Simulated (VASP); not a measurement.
# HfS2 in VASP: further runs, part 2 of 2

VASP 6.6.1.

## Step 3: Single point, PBE+D3(BJ)

INCAR reads:

```
SYSTEM = HfS2
  PREC = Accurate
  ENCUT = 400
  EDIFF = 1E-6
  ISMEAR = 0
  SIGMA = 0.05
  LREAL = .False.
  LASPH = .True.
  NELM = 120
  ALGO = Normal
  ISIF = 2
  LWAVE = .False.
  LCHARG = .False.
  LDIPOL = .True.
  IDIPOL = 3
  DIPOL = 0.5 0.5 0.419
  GGA = PE
  IVDW = 12
  NBANDS = 31
  GGA_COMPAT = .False.
  NELMDL = -8
```

KPOINTS reads:

```
Automatic mesh
0
Gamma
  9 9 1
  0 0 0
```

POSCAR reads:

```
HfS2
1.0
    3.6184391131      0.0000000000      0.0000000000
   -1.8092195565      3.1336601940      0.0000000000
    0.0000000000      0.0000000000     23.3221817532
Hf S
2 4
Direct
    0.0000000000      0.0000000000      0.2553597044
   -0.3333333333      0.3333333333      0.5834203875
    0.3333333333      0.6666666667      0.3177700506
    0.6666666667      0.3333333333      0.1929493582
    0.0000000000      1.0000000000      0.6458307337
    0.3333333333      0.6666666667      0.5210100412
```

Potentials or basis: VASP PAW PBE potentials, release 64 (Hf_pv, S).

On the command line:

```console
> cat potpaw_PBE.64/Hf_pv/POTCAR potpaw_PBE.64/S/POTCAR > POTCAR
> mpirun -np 1 vasp_std > vasp.out
```

OUTCAR:

```text
SYSTEM = HfS2
   PREC = Accurate
   ENCUT = 400
   EDIFF = 1E-6
   ISMEAR = 0
   LREAL = .False.
   LASPH = .True.
   NELM = 120
   ISIF = 2
   GGA = PE
   IVDW = 12
   NELMDL = -8
 IVDW          = 12

 ion  position               nearest neighbor table
   1  0.000  0.000  0.255-   3 2.55   4 2.55   3 2.55   4 2.55   4 2.55   3 2.55
   2  0.667  0.333  0.583-   5 2.55   5 2.55   5 2.55   6 2.55   6 2.55   6 2.55
   3  0.333  0.667  0.318-   1 2.55   1 2.55   1 2.55
   4  0.667  0.333  0.193-   1 2.55   1 2.55   1 2.55
   5  0.000  0.000  0.646-   2 2.55   2 2.55   2 2.55
   6  0.333  0.667  0.521-   2 2.55   2 2.55   2 2.55

  LATTYP: Found a hexagonal cell.
 ALAT       =     3.6184391131
 C/A-ratio  =     6.4453707867

  Lattice vectors:

 A1 = (   3.6184391131,   0.0000000000,   0.0000000000)
 A2 = (  -1.8092195565,   3.1336601940,   0.0000000000)
 A3 = (   0.0000000000,   0.0000000000,  23.3221817532)

Analysis of symmetry for initial positions (statically):
=====================================================================
 Subroutine PRICEL returns:
 Original cell was already a primitive cell.

 Routine SETGRP: Setting up the symmetry group for a
 hexagonal supercell.

 Subroutine GETGRP returns: Found 12 space group operations
 (whereof  6 operations were pure point group operations)
 out of a pool of 24 trial point group operations.

The static configuration has the point symmetry C_3v.
 The point group associated with its full space group is D_3d.

Analysis of symmetry for dynamics (positions and initial velocities):
=====================================================================
 Subroutine PRICEL returns:
 Original cell was already a primitive cell.

 Routine SETGRP: Setting up the symmetry group for a
 hexagonal supercell.

 Subroutine GETGRP returns: Found 12 space group operations
 (whereof  6 operations were pure point group operations)
 out of a pool of 24 trial point group operations.

The dynamic configuration has the point symmetry C_3v.
 The point group associated with its full space group is D_3d.

[... 124 lines left out ...]
 non-spin polarized calculation
 Gauss-broadening in eV      SIGMA  =   0.05
  energy-cutoff  :      400.00
  volume of cell :      264.45
 maximum number of plane-waves:      4828
 NGX is ok and might be reduce to    24
   NGX = 11   NGY = 11   NGZ = 77

 dipolmoment           0.000000      0.000000      0.000013 electrons x Angstroem

 number of electron      44.0000007 magnetization

 dipolmoment           0.000000      0.000000     -0.000002 electrons x Angstroem

 Free energy of the ion-electron system (eV)
  ---------------------------------------------------
  ext. energy  EPLUGINS =         0.00000000
  ---------------------------------------------------
  free energy    TOTEN  =       -45.84302314 eV

  energy without entropy =      -45.84302314  energy(sigma->0) =      -45.84302314

 E-fermi :  -1.1988     XC(G=0):  -5.4778

 val. band max:       -1.5193119695   @ k =   0.0000   0.0000   0.0000
 cond. band min:      -0.2867867796   @ k =   0.4444   0.0000   0.0000
 fundamental gap:      1.2325251899
 Fermi energy:        -1.1988213515

 k-point     1 :       0.0000    0.0000    0.0000
  band No.  band energies     occupation
      1     -32.1760      2.00000
      2     -32.1760      2.00000
      3     -32.0638      2.00000
      4     -32.0638      2.00000
      5     -32.0638      2.00000
      6     -32.0638      2.00000
[... 397 lines left out ...]
     30       4.4339      0.00000
     31       4.4394      0.00000

------------------------ aborting loop because EDIFF is reached ----------------------------------------

 vacuum level on the upper side and lower side of the slab       (xc-potential included)        -0.185        -0.185

 Edisp (eV)   -1.46098

 E8    (eV) :    -0.6518

  FORCE on cell =-STRESS in cart. coord.  units (eV):
  Direction    XX          YY          ZZ          XY          YZ          ZX
  --------------------------------------------------------------------------------------
  -------------------------------------------------------------------------------------
  Total      -0.62155    -0.62155    -0.83795    -0.00000     0.00000    -0.00000
  in kB      -3.76571    -3.76571    -5.07678    -0.00000     0.00000    -0.00000
  external pressure =       -4.20 kB  Pullay stress =        0.00 kB

 VOLUME and BASIS-vectors are now :
 -----------------------------------------------------------------------------
  energy-cutoff  :      400.00
  volume of cell :      264.45
      direct lattice vectors                 reciprocal lattice vectors
     3.618439113  0.000000000  0.000000000     0.276362257  0.159557823  0.000000000
    -1.809219556  3.133660194  0.000000000     0.000000000  0.319115647  0.000000000
     0.000000000  0.000000000 23.322181753     0.000000000  0.000000000  0.042877635

 POSITION                                       TOTAL-FORCE (eV/Angst)
 -----------------------------------------------------------------------------------
      0.00000      0.00000      5.95555        -0.000000      0.000000      0.021084
      1.80922      1.04455     13.60664         0.000000     -0.000000     -0.021084
     -0.00000      2.08911      7.41109        -0.000000     -0.000000     -0.029712
      1.80922      1.04455      4.50000         0.000000      0.000000      0.070119
      0.00000      0.00000     15.06218        -0.000000      0.000000     -0.070119
     -0.00000      2.08911     12.15109         0.000000      0.000000      0.029712
 -----------------------------------------------------------------------------------
    total drift:                                0.000000     -0.000000     -0.000146

  FREE ENERGIE OF THE ION-ELECTRON SYSTEM (eV)
  ---------------------------------------------------
  free  energy   TOTEN  =       -47.3040002703 eV

  energy  without entropy=      -47.3040002703  energy(sigma->0) =      -47.30400027

 vacuum level on the upper side and lower side of the slab         4.694         4.695
```

It took 1.8 min on 1 thread of Intel Xeon 8481C, shared host; peak memory 0.3 GiB.

Results:

- Free energy: -47.3040 eV
- Largest force: 0.070 eV/Å
- Band gap on the k mesh: 1.23 eV (least direct gap 2.08 eV)
- Dispersion energy per atom: -0.243 eV

Forces on the atoms (eV/Å):
```
Hf   0.000  0.000  0.021
Hf   0.000  0.000 -0.021
S    0.000  0.000 -0.030
S    0.000  0.000  0.070
S    0.000  0.000 -0.070
S    0.000  0.000  0.030
```

Caveat: spin-orbit coupling is left out, which moves the levels of the heavy elements.

## Step 4: Single point, PBE+D3(BJ)

INCAR reads:

```
  PREC = Accurate
  ENCUT = 400
  EDIFF = 1E-6
  ISMEAR = 0
  SIGMA = 0.05
  LREAL = False
  LASPH = True
  NELM = 120
  ALGO = Normal
  ISIF = 2
  LWAVE = False
  LCHARG = False
  LDIPOL = True
  IDIPOL = 3
  DIPOL = 0.5 0.5 0.407
  GGA = PE
  IVDW = 12
  NBANDS = 31
  GGA_COMPAT = False
  NELMDL = -8
```

KPOINTS reads:

```
Automatic mesh
0
Gamma
  9 9 1
```

POSCAR reads:

```
HfS2
1.0
    3.6184391131      0.0000000000      0.0000000000
   -1.8092195565      3.1336601940      0.0000000000
    0.0000000000      0.0000000000     23.3221817532
Hf S
2 4
Direct
    0.0000000000      0.0000000000      0.2553597044
   -0.3333333333      0.3333333333      0.5576938064
    0.3333333333      0.6666666667      0.3177700506
    0.6666666667      0.3333333333      0.1929493582
    0.0000000000      1.0000000000      0.6201041526
    0.3333333333      0.6666666667      0.4952834601
```

On the command line:

```console
> cat potpaw_PBE.64/Hf_pv/POTCAR potpaw_PBE.64/S/POTCAR > POTCAR
> mpirun -np 1 vasp_std > vasp.out
```

It took 89 s on 1 thread of Intel Xeon 8481C, shared host; peak memory 0.3 GiB.

Results (log left out):

```yaml
Free_energy: -47.3484 eV
Largest_force: 0.071 eV/Å
Band_gap_on_the_k_mesh: 1.21 eV (least direct gap 2.07 eV)
Dispersion_energy_per_atom: -0.251 eV
```

Forces on the atoms (eV/Å):
```
Hf   0.000  0.000  0.031
Hf   0.000  0.000 -0.031
S    0.000  0.000 -0.019
S    0.000  0.000  0.071
S    0.000  0.000 -0.071
S    0.000  0.000  0.019
```

Levels at points of the mesh, in eV from the valence-band top:
| k point | band 20 | band 21 | band 22 | band 23 | band 24 | band 25 |
| --- | --- | --- | --- | --- | --- | --- |
| (0.00, 0.00, 0.00) | -0.01 | 0.00 | 0.00 | 2.07 | 2.07 | 2.07 |

Caveat: spin-orbit coupling is left out, which moves the levels of the heavy elements.

## Step 5: Overview

```csv
cell,gap on the mesh (eV),largest force (eV/Å)
"as given, atomic positions A",1.18,0.08
"as given, atomic positions B",1.23,0.07
"as given, atomic positions C",1.21,0.07
```

Alike in all rows: task single point; level PBE+D3(BJ); potentials or basis VASP PAW PBE potentials, release 64 (Hf_pv, S); no spin polarisation; k mesh 9 × 9 × 1; cutoff (eV) 400; smearing gaussian 0.05 eV.

Caveats: spin-orbit coupling is left out, which moves the levels of the heavy elements.

Absolute energies hang on the potentials; compare differences alone.
